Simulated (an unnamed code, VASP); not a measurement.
## TaAl2 in VASP and in the unnamed code

```
Ta Al
1.0
    -3.05338    3.05338    2.54163
     3.05338   -3.05338    2.54163
     3.05338    3.05338   -2.54163
Ta Al
2 4
Direct
  0.25000 0.25000 0.00000
  0.75000 0.75000 0.00000
  0.66700 0.16700 0.83400
  0.16700 0.33300 0.50000
  0.33300 0.83300 0.16600
  0.83300 0.66700 0.50000
```

Alike in both runs: task relaxation of cell and atoms; functional PBE; k mesh 4 × 4 × 4; occupations gaussian, width 0.1 eV; no spin polarisation.

|  | VASP | unnamed code |
| --- | --- | --- |
| version | VASP 6.6.1 | unnamed code |
| potentials or method | VASP PAW PBE potentials, release 64 (Ta_pv, Al), cutoff 600 eV | scalar-relativistic, plane waves, PAW |
| valence electrons in the cell | 34 | 38 |

|  | VASP | unnamed code | unnamed code less VASP |
| --- | --- | --- | --- |
| gap on the k mesh at the Fermi level, each at its own relaxed structure (eV) | none | none | - |
| relaxed volume (Å³/atom) | 21.41 | 21.36 | -0.047 |
| relaxed cell length with the largest relative difference (Å) | 5.553 | 5.550 | -0.0033 |

A gap of «none» marks a metal or a gap that the smearing closes. VASP's potentials hold 34 valence electrons a cell and the unnamed code's 38, so a difference there can come from the potentials and not from the codes.

The k mesh is coarse, so the values compare programs but aren't converged. Spin-orbit coupling is off throughout. Noted on VASP's run: the volume moved by over 15 %.

How long it took:

- unnamed code: 22 s of wall time on 1 thread of an Arm Neoverse V1, started by `dft run input.yaml --threads 1 --pin off --max-ram 2560MiB --backend cpu --events-out ev --progress --plain --runs-dir out`.

Each time is that of a single run on a host shared with other jobs, which can slow it. The unnamed code's time covers its whole relaxation, of 9 steps. The unnamed code was a development build. These times show the scale of the cost.
